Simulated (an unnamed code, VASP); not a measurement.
Two plane-wave programs on InCuO

```
CELL_PARAMETERS angstrom
3.82590 0.00000 0.00000
0.00000 3.82590 0.00000
0.00000 0.00000 3.64669
ATOMIC_POSITIONS crystal
In 0.50000 0.50000 0.50000
Cu 0.00000 0.00000 0.00000
O 0.00000 0.00000 0.50000
```

Alike in both runs: functional PBE; k mesh 12 × 12 × 12; occupations gaussian, width 0.1 eV; no spin polarisation.

The unnamed code relaxed the structure, and its values are those at the end. VASP's run is a single point on that final structure, the one shown.

|  | VASP | unnamed code |
| --- | --- | --- |
| version | VASP 6.6.1 | unnamed code |
| potentials or method | VASP PAW PBE potentials, release 64 (In_d, Cu, O) | scalar-relativistic, plane waves, PAW |
| plane-wave cutoff (eV) | 520 | 420 |
| valence electrons in the cell | 30 | 38 |

```csv
,VASP,unnamed code,unnamed code less VASP
gap on the k mesh at the Fermi level (eV),none,none,-
pressure (GPa),0.3,0.0,-0.28
```

A gap of «none» marks a metal or a gap that the smearing closes. The functional is the same, so the differences come from potentials, cutoffs and numerics. VASP's potentials hold 30 valence electrons a cell and the unnamed code's 38, so a difference there can come from the potentials and not from the codes.

Time and hardware:

|  | unnamed code | VASP |
| --- | --- | --- |
| wall time | 27 s | not given |
| run on | 1 thread | 1 core |
| processor | AMD EPYC 9R45 (Zen 5) | Intel Xeon 6975P-C (Granite Rapids) |
| launch command | `dft run input.yaml --threads 1 --pin off --max-ram 2560MiB --backend cpu --events-out ev --progress --plain --runs-dir out` | `mpirun -np 1 vasp_std > vasp.out` |

Each time is that of a single run on a shared host, so it is rough. The unnamed code's time covers its whole relaxation, of 5 steps. The unnamed code was a development build.
